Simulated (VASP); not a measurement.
A run of VASP 6.6.1:

INCAR

```
SYSTEM = Hg
PREC     = Accurate       ! precision mode
ENCUT    = 600            ! plane-wave cutoff, eV
EDIFF    = 1E-7           ! SCF threshold, eV
ISMEAR   = 0              ! smearing method
SIGMA    = 0.1            ! smearing width, eV
LREAL    = .FALSE.        ! projectors in reciprocal space
LASPH    = .TRUE.         ! aspherical terms in the spheres
NELM     = 60             ! most SCF steps
ALGO     = Fast           ! electronic algorithm
ISIF     = 3              ! what is computed and relaxed
LWAVE    = .FALSE.        ! write WAVECAR
LCHARG   = .FALSE.        ! write CHGCAR
GGA      = PE             ! functional
IBRION   = 2              ! ionic algorithm
NSW      = 100            ! ionic steps
EDIFFG   = -0.01          ! ionic threshold
```

Contents of KPOINTS:

```
Automatic mesh
0
G
  10 10 10
  0 0 0
```

Contents of POSCAR:

```
Hg
1.0
    4.7447779773      0.0000000000      0.0000000000
    0.0000000000      4.7447779773      0.0000000000
    0.0000000000      0.0000000000      4.7447779773
Hg
3
Direct
    0.5000000000      0.0000000000      0.0000000000
    0.0000000000      0.5000000000      0.0000000000
    0.0000000000      0.0000000000      0.5000000000
```

Potentials or basis: VASP PAW PBE potentials, release 64 (Hg).

Launch:

```bash
$ cat potpaw_PBE.64/Hg/POTCAR > POTCAR
$ mpirun -np 1 vasp_std > vasp.out
```

Hardware: 1 thread of Intel(R) Xeon(R) Platinum 8259CL CPU @ 2.50GHz (Skylake/Cascade Lake) (shared host).

Problem. Estimate the wall time of this run.

Solution. It took 6.1 min on 1 thread of Intel(R) Xeon(R) Platinum 8259CL CPU @ 2.50GHz (Skylake/Cascade Lake) (shared host), peak memory 0.32 GiB. Counts: scf iterations 32, k points 56, ion steps 3.
